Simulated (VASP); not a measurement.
Runs of VASP 6.6.1 on AlN. The structure is hexagonal, space group P6_3mc (No. 186). The conventional cell has a = 3.107 Å, b = 3.107 Å, c = 4.979 Å, α = 90.00°, β = 90.00°, γ = 120.00°. Within 2.5 Å of Al (site symmetry 3m) lie 4 N at 1.89 to 1.90 Å. N (site symmetry 3m) has 4 Al at 1.89 to 1.90 Å within 2.5 Å. 

```csv
task,level,potentials or basis,k mesh,cutoff (eV),GW scheme,GW iterations,cutoff of the response function,frequency points,empty bands,gap on the mesh (eV),pressure (GPa),largest force (eV/Å)
single point,PBE,"VASP PAW PBE potentials, release 64 (Al, N)",3 × 3 × 2,520,-,-,-,-,-,(b),4.4,0.08
single point,PBE,"VASP PAW PBE potentials, release 64 (Al, N)",6 × 6 × 2,600,-,-,-,-,-,4.24,4.2,0.01
single point,LDA,"VASP PAW LDA potentials, release 64 (Al, N)",6 × 6 × 2,520,-,-,-,-,-,4.27,-3.3,-
single point,PBEsol,"VASP PAW PBE potentials, release 64 (Al, N)",6 × 6 × 2,600,-,-,-,-,-,4.17,0.9,0.01
single point,r2SCAN,"VASP PAW PBE potentials, release 64 (Al, N)",6 × 6 × 2,660,-,-,-,-,-,4.92,-0.4,-
single point,PBE,"VASP PAW PBE potentials, release 64 (Al, N)",6 × 6 × 4,600,-,-,-,-,-,4.24,(a),0.01
```

Alike in all rows: no spin polarisation; cell a = 3.107, b = 3.107, c = 4.979 Å, angles 90.0, 90.0, 120.0°, 4 atoms; smearing gaussian 0.01 eV.

Question: Fill in the values left out.

Answer: (a) 4.3; (b) 4.22.

Caveats: some runs use coarse meshes; the PAW data sets were made with another functional, which shifts forces and pressure a little (some runs).

Wall times with 4 atoms in the input: LDA single point, 9.4 s; PBE single point (3 runs), 4.8 to 31 s each; PBEsol single point, 22 s; r2SCAN single point, 97 s. They ran on one MPI rank of Intel Xeon 8259CL or Intel Xeon Platinum 8488C (Sapphire Rapids). Launch command: `mpirun -np 1 vasp_std > vasp.out`. This isn't a like-for-like benchmark. The hosts were shared, so the times are rough.
